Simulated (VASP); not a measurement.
Here is a VASP 6.6.1 calculation.

The input INCAR:

```
  PREC = Accurate
  ENCUT = 520
  EDIFF = 1E-6
  ISMEAR = -1
  SIGMA = 0.03
  LREAL = False
  LASPH = True
  NELM = 100
  ALGO = Normal
  ISIF = 2
  LWAVE = False
  LCHARG = False
  GGA = PE
  NBANDS = 14
```

Contents of KPOINTS:

```
regular mesh
0
Gamma
  14 14 14
```

The input POSCAR:

```
CoSi
1.0
    2.8269377447      0.0000000000      0.0000000000
    0.0000000000      2.8269377447      0.0000000000
    0.0000000000      0.0000000000      2.8269377447
Co Si
1 1
Direct
    0.0000000000      0.0000000000      0.0000000000
    0.5000000000      0.5000000000      0.5000000000
```

Potentials or basis: VASP PAW PBE potentials, release 64 (Co, Si).

Run with:

```bash
$ cat potpaw_PBE.64/Co/POTCAR potpaw_PBE.64/Si/POTCAR > POTCAR
$ mpirun -np 1 vasp_std > vasp.out
```

(1) Estimate the band gap on the k mesh.

(2) Predict the pressure.

Answers

(1) zero (an odd number of electrons rules out a gap without spin polarisation).

(2) -10.1 GPa.

Caveat: the cell stands under tension; the run has no spin polarisation.

Run time: the PBE single point behind this (2 atoms in its input) took 21 s (wall time) on one MPI rank of Intel Xeon Platinum 8259CL (Skylake/Cascade Lake). The host was shared, so the time is rough.
